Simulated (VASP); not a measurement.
Write the native input for VASP 6.6.1 that does the following.

* Task: electric field gradients
* Functional: PBEsol
* Potentials or basis: VASP PAW PBE potentials, release 64 (Ti_sv)
* Cutoff: 400 eV
* k mesh: 14 × 14 × 14
* Occupations: fermi-dirac, width 0.05 eV
* Spin: no spin polarisation
* Dipole correction: no
* Further INCAR settings: ALGO = Normal; EDIFF = 1e-08; NBANDS = 12

The structure of Ti lies in POSCAR:

```
Ti
1.0
   -1.6410000000      1.6410000000      1.6738200000
    1.6410000000     -1.6410000000      1.6738200000
    1.6410000000      1.6410000000     -1.6738200000
Ti
1
Direct
    0.0000000000      0.0000000000      0.0000000000
```

This cell differs from its parent crystal: zz strain of +2 %.

The input as run:

INCAR

```
SYSTEM = Ti
  PREC = Accurate
  ENCUT = 400
  EDIFF = 1E-8
  ISMEAR = -1
  SIGMA = 0.05
  LREAL = .False.
  LASPH = .True.
  NELM = 120
  ALGO = Normal
  ISIF = 2
  LWAVE = .False.
  LCHARG = .False.
  GGA = PS
  LEFG = .True.
  NBANDS = 12
  GGA_COMPAT = .False.
```

KPOINTS

```
Automatic mesh
0
Gamma
  14 14 14
  0 0 0
```

Potentials or basis: VASP PAW PBE potentials, release 64 (Ti_sv).

Run with:

```bash
$ cat potpaw_PBE.64/Ti_sv/POTCAR > POTCAR
$ mpirun -np 1 vasp_std > vasp.out
```

Results of the run:

```
Pressure                                : -9.1 GPa
Band gap on the k mesh                  : zero (bands 6 and 7 overlap by 1.53 eV)
Largest electric field gradient by atom : Ti +0.10 V/Å²
```

Caveat: the cell differs from its parent crystal (zz strain of +2 %); the cell stands under tension; without QUAD_EFG the Cq values of the log hold for a quadrupole moment of 1 mb, not for the nuclei; the PAW data sets were made with another functional, which shifts forces and pressure a little.

It took 40 s on 1 thread of Intel(R) Xeon(R) Processor (Emerald Rapids), with other jobs on the host, peak memory 0.15 GiB.
